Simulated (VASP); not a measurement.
# GaC18 in VASP: further runs

The runs below take GaC18 through single point, with PBE.

All numbers are computed with VASP 6.6.1; they aren't measurements. Logs are shortened: lines on timing, memory, paths and dates and some standing lists are left out, and cuts for length are marked.

## 1. The cell of the first run

The cell holds a slab with vacuum, 19 atoms: a = 7.398 Å, b = 7.398 Å, c = 13.000 Å, α = 90.00°, β = 90.00°, γ = 120.00°.

## 2. Single point, PBE, collinear spin, zero start

The input, INCAR:

```
  PREC = Accurate
  ENCUT = 520
  EDIFF = 1E-7
  ISMEAR = -1
  SIGMA = 0.02
  LREAL = Auto
  LASPH = T
  NELM = 150
  ALGO = Normal
  ISIF = 2
  LWAVE = F
  LCHARG = F
  ISPIN = 2
  MAGMOM = 0 0 0 0 0 0 0 0 0 0 0 0 0 0 0 0 0 0 0
  LORBIT = 11
  GGA = PE
  NBANDS = 62
```

The input, KPOINTS:

```
Automatic mesh
0
Gamma
  2 2 1
```

The input, POSCAR:

```
GaC18
1.0
    7.3980000000      0.0000000000      0.0000000000
   -3.6990000000      6.4068560000      0.0000000000
    0.0000000000      0.0000000000     13.0000000000
C Ga
18 1
Direct
   -0.0047131240     -0.0080799381      0.0756196154
    0.2170832856      0.1022457817      0.0762750000
   -0.0054028197      0.3248093917      0.0761707692
    0.2162997800      0.4355830691      0.0776423077
   -0.0047391325      0.6583662876      0.0756852308
    0.2169895047      0.7699584632      0.0761437692
    0.3284382837     -0.0082350844      0.0756813077
    0.5506641090      0.1028953983      0.0757875385
    0.3277240658      0.3240107160      0.0776186154
    0.5510127670      0.4352545149      0.0767923846
    0.3275990475      0.6586787654      0.0771994615
    0.5511511117      0.7709110366      0.0759236154
    0.6624765973     -0.0069205551      0.0756864615
    0.8841545209      0.1029762492      0.0755600769
    0.6623506637      0.3245566936      0.0760326923
    0.8840971868      0.4361535518      0.0756056154
    0.6632978700      0.6590599196      0.0754114615
    0.8855450381      0.7702779647      0.0754723077
    0.5026286327      0.5940309881      0.2450767692
```

Potentials or basis: VASP PAW PBE potentials, release 64 (C, Ga_d).

Started as:

```
$ cat potpaw_PBE.64/C/POTCAR potpaw_PBE.64/Ga_d/POTCAR > POTCAR
$ mpirun -np 1 vasp_std > vasp.out
```

OUTCAR:

```text
PREC = Accurate
   ENCUT = 520
   EDIFF = 1E-7
   ISMEAR = -1
   LREAL = Auto
   LASPH = T
   NELM = 150
   ISIF = 2
   ISPIN = 2
   LORBIT = 11
   GGA = PE

 ion  position               nearest neighbor table
   1  0.995  0.992  0.076-  18 1.42   2 1.42  14 1.42
   2  0.217  0.102  0.076-   9 1.42   1 1.42   7 1.42
   3  0.995  0.325  0.076-   4 1.42  14 1.42  16 1.42
   4  0.216  0.436  0.078-   3 1.42   9 1.43  11 1.43
   5  0.995  0.658  0.076-  18 1.42   6 1.42  16 1.42
   6  0.217  0.770  0.076-   5 1.42   7 1.42  11 1.42
   7  0.328  0.992  0.076-   6 1.42   2 1.42   8 1.42
   8  0.551  0.103  0.076-  13 1.42  15 1.42   7 1.42
   9  0.328  0.324  0.078-   2 1.42   4 1.43  10 1.43
  10  0.551  0.435  0.077-  15 1.42   9 1.43  17 1.43
  11  0.328  0.659  0.077-   6 1.42   4 1.43  12 1.43
  12  0.551  0.771  0.076-  13 1.42  11 1.43  17 1.44  19 2.49
  13  0.662  0.993  0.076-   8 1.42  14 1.42  12 1.42
  14  0.884  0.103  0.076-  13 1.42   3 1.42   1 1.42
  15  0.662  0.325  0.076-   8 1.42  16 1.42  10 1.42
  16  0.884  0.436  0.076-  15 1.42   3 1.42   5 1.42
  17  0.663  0.659  0.075-  18 1.42  10 1.43  12 1.44  19 2.44
  18  0.886  0.770  0.075-   5 1.42   1 1.42  17 1.42
  19  0.503  0.594  0.245-  17 2.44  12 2.49

  LATTYP: Found a hexagonal cell.
 ALAT       =     7.3980000000
 C/A-ratio  =     1.7572316842

  Lattice vectors:

 A1 = (   7.3980000000,   0.0000000000,   0.0000000000)
 A2 = (  -3.6990000000,   6.4068560000,   0.0000000000)
 A3 = (   0.0000000000,   0.0000000000,  13.0000000000)

Analysis of symmetry for initial positions (statically):
=====================================================================
 Subroutine PRICEL returns:
 Original cell was already a primitive cell.

 Routine SETGRP: Setting up the symmetry group for a
 hexagonal supercell.

 Subroutine GETGRP returns: Found  1 space group operations
 (whereof  1 operations were pure point group operations)
 out of a pool of 24 trial point group operations.

The static configuration has the point symmetry C_1 .

Analysis of symmetry for dynamics (positions and initial velocities):
=====================================================================
 Subroutine PRICEL returns:
 Original cell was already a primitive cell.

 Routine SETGRP: Setting up the symmetry group for a
 hexagonal supercell.

 Subroutine GETGRP returns: Found  1 space group operations
 (whereof  1 operations were pure point group operations)
 out of a pool of 24 trial point group operations.

The dynamic configuration has the point symmetry C_1 .

Analysis of structural, dynamic, and magnetic symmetry:
=====================================================================
 Subroutine PRICEL returns:
 Original cell was already a primitive cell.

 Routine SETGRP: Setting up the symmetry group for a
 hexagonal supercell.

 Subroutine GETGRP returns: Found  1 space group operations
 (whereof  1 operations were pure point group operations)
 out of a pool of 24 trial point group operations.

The overall configuration has the point symmetry C_1 .

 Subroutine INISYM returns: Found  1 space group operations
 (whereof  1 operations are pure point group operations),
 and found     1 'primitive' translations

----------------------------------------------------------------------------------------

                                     Primitive cell

  volume of cell :     616.1730

  direct lattice vectors                    reciprocal lattice vectors
     7.398000000  0.000000000  0.000000000     0.135171668  0.078041398  0.000000000
    -3.699000000  6.406856000  0.000000000     0.000000000  0.156082796  0.000000000
     0.000000000  0.000000000 13.000000000     0.000000000  0.000000000  0.076923077

  length of vectors
     7.398000000  7.398000054 13.000000000     0.156082797  0.156082796  0.076923077

  position of ions in fractional coordinates (direct lattice)
     0.995286876  0.991920062  0.075619615
     0.217083286  0.102245782  0.076275000
     0.994597180  0.324809392  0.076170769
     0.216299780  0.435583069  0.077642308
     0.995260868  0.658366288  0.075685231
     0.216989505  0.769958463  0.076143769
[... 11 lines left out ...]
     0.885545038  0.770277965  0.075472308
     0.502628633  0.594030988  0.245076769

  ion indices of the primitive-cell ions
   primitive index   ion index
                 1           1
                 2           2
                 3           3
                 4           4
                 5           5
                 6           6
[... 11 lines left out ...]
                18          18
                19          19

----------------------------------------------------------------------------------------

 KPOINTS: Automatic mesh

Automatic generation of k-mesh.
 Grid dimensions read from file:
 generate k-points for:    2    2    1

 Generating k-lattice:

  Cartesian coordinates                     Fractional coordinates (reciprocal lattice)
     0.067585834  0.039020699  0.000000000     0.500000000 -0.000000000  0.000000000
     0.000000000  0.078041398  0.000000000     0.000000000  0.500000000  0.000000000
     0.000000000  0.000000000  0.076923077     0.000000000  0.000000000  1.000000000

  Length of vectors
     0.078041399  0.078041398  0.076923077

  Shift w.r.t. Gamma in fractional coordinates (k-lattice)
     0.000000000  0.000000000  0.000000000

 Subroutine IBZKPT returns following result:
 ===========================================

 Found      4 irreducible k-points:

 Following reciprocal coordinates:
            Coordinates               Weight
  0.000000  0.000000  0.000000      1.000000
  0.500000  0.000000  0.000000      1.000000
  0.000000  0.500000  0.000000      1.000000
  0.500000  0.500000  0.000000      1.000000
   k-points           NKPTS =      4   k-points in BZ     NKDIM =      4   number of bands    NBANDS=     62
   number of dos      NEDOS =    301   number of ions     NIONS =     19
   total plane-waves  NPLWV = 307328
   dimension x,y,z NGX =    56 NGY =   56 NGZ =   98
   dimension x,y,z NGXF=   112 NGYF=  112 NGZF=  196
   ions per type =              18   1
   NGX,Y,Z   is equivalent  to a cutoff of  12.58, 12.58, 12.53 a.u.
   NGXF,Y,Z  is equivalent  to a cutoff of  25.17, 25.17, 25.06 a.u.
 SYSTEM =  unknown system
   PREC   = accura    normal or accurate (medium, high low for compatibility)
   ISTART =      0    job   : 0-new  1-cont  2-samecut
   ICHARG =      2    charge: 1-file 2-atom 10-const
   ISPIN  =      2    spin polarized calculation?
   LNONCOLLINEAR =      F non collinear calculations
   LSORBIT =      F    spin-orbit coupling
   LASPH  =      T    aspherical Exc in radial PAW
   ENCUT  =  520.0 eV  38.22 Ry    6.18 a.u.  13.76 13.76 24.17*2*pi/ulx,y,z
   NELM   =    150;   NELMIN=  2; NELMDL= -5     # of ELM steps
   EDIFF  = 0.1E-06   stopping-criterion for ELM
   LREAL  =      T    real-space projection
   EDIFFG = 0.1E-05   stopping-criterion for IOM
   NSW    =      0    number of steps for IOM
   IBRION =     -1    ionic relax: 0-MD 1-quasi-New 2-CG
   NFREE  =      0    steps in history (QN), initial steepest desc. (CG)
   ISIF   =      2    stress and relaxation
   ISYM   =      2    0-nonsym 1-usesym 2-fastsym
   POTIM  = 0.5000    time-step for ionic-motion
   TEBEG  =    0.0;   TEEND  =   0.0 temperature during run
   PSTRESS=    0.0 pullay stress
   NELECT =      85.0000    total number of electrons
   NUPDOWN=      -1.0000    fix difference up-down
   EMIN   =  10.00;   EMAX   =-10.00  energy-range for DOS
   EFERMI =   0.00;   METHOD = LEGACY
   ISMEAR =    -1;   SIGMA  =   0.02  broadening in eV -4-tet -1-fermi 0-gaus
   EFERMI_NEDOS =   21; number of points for ismear=-14 and -15
   IALGO  =     38    algorithm
   IMIX   =      4    mixing-type and parameters
     AMIX     =   0.40;   BMIX     =  1.00
     AMIX_MAG =   1.60;   BMIX_MAG =  1.00
  volume/ion in A,a.u.               =      32.43       218.85
  Fermi-wavevector in a.u.,A,eV,Ry     =   0.845889  1.598499  9.735362  0.715529
  Thomas-Fermi vector in A             =   1.961149
   LORBIT       =     11    0 simple, 1 ext, 2 COOP (PROOUT), +10 PAW based schemes
   GGA     = PE    functional components
   LHFCALC =     F    Hartree Fock is set to
   AEXX    =    0.0000 exact exchange contribution
   IVDW    =     0    specifies the selected vdW correction
   LEPSILON=     F    determine dielectric tensor
   LRPA    =     F    only Hartree local field effects (RPA)
 spin polarized calculation
  energy-cutoff  :      520.00
  volume of cell :      616.17
 maximum number of plane-waves:     16651
 NGX is ok and might be reduce to    56

 number of electron      84.9999999 magnetization       0.0000000

 number of electron      84.9999999 magnetization      -0.0000000

 Free energy of the ion-electron system (eV)
  ---------------------------------------------------
  ext. energy  EPLUGINS =         0.00000000
  ---------------------------------------------------
  free energy    TOTEN  =      -167.32853809 eV

  energy without entropy =     -167.32853809  energy(sigma->0) =     -167.32853809

 E-fermi :  -0.7395     XC(G=0):  -3.8162

 val. band max:       -1.2765089543   @ k =   0.0000   0.0000   0.0000
 cond. band min:      -0.0710142236   @ k =   0.5000   0.0000   0.0000
 fundamental gap:      1.2054947306
 Fermi energy:        -0.7395004874

 spin component 1

 k-point     1 :       0.0000    0.0000    0.0000
  band No.  band energies     occupation
      1     -20.7881      1.00000
      2     -18.4318      1.00000
      3     -18.2577      1.00000
      4     -18.2386      1.00000
      5     -18.0692      1.00000
      6     -18.0610      1.00000
[... 46 lines left out ...]
     53       3.5527      0.00000
     54       3.7317      0.00000
[... 169 lines left out ...]
     53       3.5290      0.00000
     54       3.6073      0.00000
 Fermi energy:        -0.7395004874

 spin component 2

 k-point     1 :       0.0000    0.0000    0.0000
  band No.  band energies     occupation
      1     -20.7881      1.00000
      2     -18.4318      1.00000
      3     -18.2577      1.00000
      4     -18.2386      1.00000
      5     -18.0692      1.00000
      6     -18.0610      1.00000
[... 46 lines left out ...]
     53       3.5527      0.00000
     54       3.7317      0.00000
[... 169 lines left out ...]
     53       3.5290      0.00000
     54       3.6073      0.00000
 [bands above 54 left out]

------------------------ aborting loop because EDIFF is reached ----------------------------------------

  FORCE on cell =-STRESS in cart. coord.  units (eV):
  Direction    XX          YY          ZZ          XY          YZ          ZX
  --------------------------------------------------------------------------------------
  -------------------------------------------------------------------------------------
  Total        5.2324210      5.2232758     -0.0861648      0.0332095     -0.3069647     -0.2941329
  in kB       13.6053781     13.5815988     -0.2240462      0.0863515     -0.7981718     -0.7648064
  external PRESSURE =       8.9876436 kB  Pullay stress =       0.0000000 kB

 VOLUME and BASIS-vectors are now :
 -----------------------------------------------------------------------------
  energy-cutoff  :      520.00
  volume of cell :      616.17
      direct lattice vectors                 reciprocal lattice vectors
     7.398000000  0.000000000  0.000000000     0.135171668  0.078041398  0.000000000
    -3.699000000  6.406856000  0.000000000     0.000000000  0.156082796  0.000000000
     0.000000000  0.000000000 13.000000000     0.000000000  0.000000000  0.076923077

 POSITION                                       TOTAL-FORCE (eV/Angst)
 -----------------------------------------------------------------------------------
      3.69402      6.35509      0.98306         0.004095      0.009526      0.003407
      1.22778      0.65507      0.99158         0.005015      0.001763      0.016854
      6.15656      2.08101      0.99022         0.003119      0.000468      0.025467
     -0.01104      2.79072      1.00935         0.001827      0.004012     -0.006472
      4.92764      4.21806      0.98391         0.009745      0.012093      0.008619
     -1.24279      4.93301      0.98987         0.008991      0.012867      0.010240
[... 11 lines left out ...]
      3.70200      4.93506      0.98114         0.009103     -0.000220     -0.034000
      1.52113      3.80587      3.18600        -0.133455     -0.134026      0.009890
 -----------------------------------------------------------------------------------
    total drift:                                0.003040     -0.009914     -0.003155

  FREE ENERGIE OF THE ION-ELECTRON SYSTEM (eV)
  ---------------------------------------------------
  free  energy   TOTEN  =      -167.3285380938 eV

  energy  without entropy=     -167.3285380938  energy(sigma->0) =     -167.32853809

 total charge

# of ion       s       p       d       tot
------------------------------------------
    1        0.862   1.796   0.000   2.657
    2        0.861   1.800   0.000   2.661
    3        0.861   1.800   0.000   2.661
    4        0.861   1.788   0.000   2.649
    5        0.861   1.797   0.000   2.658
    6        0.861   1.800   0.000   2.661
[... 11 lines left out ...]
   18        0.861   1.800   0.000   2.661
   19        1.219   0.246   9.946  11.411
--------------------------------------------------
tot         16.718  32.537   9.946  59.200

 magnetization (x)

# of ion       s       p       d       tot
------------------------------------------
    1        0.000   0.000   0.000   0.000
    2        0.000   0.000   0.000   0.000
    3        0.000  -0.000   0.000  -0.000
    4        0.000   0.000   0.000   0.000
    5        0.000   0.000   0.000   0.000
    6       -0.000   0.000   0.000   0.000
[... 11 lines left out ...]
   18       -0.000  -0.000   0.000  -0.000
   19        0.000   0.000   0.000   0.000
--------------------------------------------------
tot          0.000   0.000   0.000   0.000
```

It took 17 min on 1 thread of Oxide Virtual Turin-like, shared host; peak memory 0.92 GiB.

What came out:

| Quantity | Value |
| --- | --- |
| Free energy | -167.3285 eV |
| Largest force | 0.189 eV/Å |
| Net moment | 0.00 μB per cell |
| Valence electrons inside the program's atomic spheres | C 2.66, 2.65 (each value once); Ga 11.41 |

Forces on the atoms (eV/Å):
```
C    0.004  0.010  0.003
C    0.005  0.002  0.017
C    0.003  0.000  0.025
C    0.002  0.004 -0.006
C    0.010  0.012  0.009
C    0.009  0.013  0.010
C    0.015  0.005  0.019
C    0.010  0.014  0.013
C    0.003  0.000 -0.008
C    0.015  0.011 -0.023
C    0.010  0.012 -0.012
C    0.012  0.007 -0.011
C    0.006  0.000 -0.022
C    0.009  0.007  0.009
C    0.005  0.011 -0.003
C    0.001  0.018  0.015
C    0.005  0.008 -0.012
C    0.009  0.000 -0.034
Ga  -0.133 -0.134  0.010
```

Caveat: the k points lie up to 0.49 Å⁻¹ apart; there is no dipole correction, which matters where the two faces differ; no moment was typed at the start, so none could form.

## 3. Single point, PBE, collinear spin, zero start

The input, INCAR:

```
SYSTEM = GaC18
PREC = Accurate
ENCUT = 520
EDIFF = 1E-7
ISMEAR = -1
SIGMA = 0.02
LREAL = Auto
LASPH = .TRUE.
NELM = 150
ALGO = Normal
ISIF = 2
LWAVE = .FALSE.
LCHARG = .FALSE.
ISPIN = 2
MAGMOM = 0 0 0 0 0 0 0 0 0 0 0 0 0 0 0 0 0 0 0
LORBIT = 11
GGA = PE
NBANDS = 62
```

The input, KPOINTS:

```
Automatic mesh
0
G
  2 2 1
  0 0 0
```

The input, POSCAR:

```
GaC18
1.0
    7.3980000000      0.0000000000      0.0000000000
   -3.6990000000      6.4068560000      0.0000000000
    0.0000000000      0.0000000000     13.0000000000
C Ga
18 1
Direct
   -0.0046895596     -0.0072428661      0.0762486923
    0.2171180600      0.1031563687      0.0757289231
   -0.0052831757      0.3255582769      0.0752037692
    0.2165056977      0.4361992840      0.0758780000
   -0.0047985633      0.6585293941      0.0760644615
    0.2168024355      0.7700655360      0.0759752308
    0.3280588159     -0.0077836930      0.0753953846
    0.5502083157      0.1034725925      0.0759760769
    0.3275169454      0.3249636015      0.0762488462
    0.5497160201      0.4350762683      0.0764590769
    0.3267673936      0.6582155116      0.0764195385
    0.5497887705      0.7704810284      0.0756721538
    0.6620563863     -0.0064952295      0.0764184615
    0.8840747043      0.1037693059      0.0758750000
    0.6617441524      0.3250733277      0.0760636923
    0.8838194477      0.4364547916      0.0752899231
    0.6618960672      0.6583717505      0.0746008462
    0.8851943753      0.7705550117      0.0764563077
    0.6212719278      0.6992237690      0.2494106923
```

Potentials or basis: VASP PAW PBE potentials, release 64 (C, Ga_d).

Started as:

```
$ cat potpaw_PBE.64/C/POTCAR potpaw_PBE.64/Ga_d/POTCAR > POTCAR
$ mpirun -np 1 vasp_std > vasp.out
```

Wall time 18 min (1 thread of Oxide Virtual Turin-like, shared host); peak memory 0.91 GiB.

The run converged. Its results:

```yaml
Free_energy: -167.2060 eV
Largest_force: 0.052 eV/Å
Net_moment: 0.00 μB per cell
Valence_electrons_inside_the_program's_atomic_spheres: C 2.65, 2.66 (each value once); Ga 11.41
```

Forces in eV/Å, atoms in the order of the input:
```
C   -0.003 -0.002 -0.011
C    0.004 -0.006  0.036
C   -0.004 -0.002  0.051
C   -0.005 -0.001 -0.005
C    0.002  0.005  0.004
C    0.000  0.003  0.018
C    0.014 -0.012  0.037
C    0.004  0.006  0.016
C   -0.003 -0.004 -0.011
C    0.007  0.004 -0.044
C    0.004  0.005 -0.034
C    0.007 -0.004  0.001
C   -0.002 -0.005 -0.035
C   -0.001  0.006 -0.005
C   -0.003  0.000  0.002
C   -0.007  0.008  0.020
C    0.000  0.000 -0.007
C   -0.002 -0.006 -0.042
Ga  -0.012  0.006  0.010
```

Levels at points of the mesh, in eV from the Fermi level:
Spin up:
```csv
k point,band 38,band 39,band 40,band 41,band 42,band 43,band 44,band 45,band 46,band 47
"(0.00, 0.00, 0.00)",-4.14,-3.38,-3.37,-0.71,-0.65,-0.46,-0.40,1.02,1.35,2.21
"(0.50, 0.00, 0.00)",-3.31,-3.20,-3.12,-3.04,-2.75,0.41,0.83,1.50,1.70,2.12
"(0.00, 0.50, 0.00)",-3.31,-3.20,-3.12,-3.04,-2.75,0.41,0.83,1.50,1.70,2.12
"(0.50, 0.50, 0.00)",-3.36,-3.17,-3.16,-3.02,-2.75,0.72,0.74,1.02,1.99,2.06
```
Spin down:
| k point | band 39 | band 40 | band 41 | band 42 | band 43 | band 44 | band 45 | band 46 |
| --- | --- | --- | --- | --- | --- | --- | --- | --- |
| (0.00, 0.00, 0.00) | -3.38 | -3.37 | -0.71 | -0.65 | -0.46 | -0.40 | 1.02 | 1.35 |
| (0.50, 0.00, 0.00) | -3.20 | -3.12 | -3.04 | -2.75 | 0.41 | 0.83 | 1.50 | 1.70 |
| (0.00, 0.50, 0.00) | -3.20 | -3.12 | -3.04 | -2.75 | 0.41 | 0.83 | 1.50 | 1.70 |
| (0.50, 0.50, 0.00) | -3.17 | -3.16 | -3.02 | -2.75 | 0.72 | 0.74 | 1.02 | 1.99 |

Caveat: the k points lie up to 0.49 Å⁻¹ apart; there is no dipole correction, which matters where the two faces differ; no moment was typed at the start, so none could form.
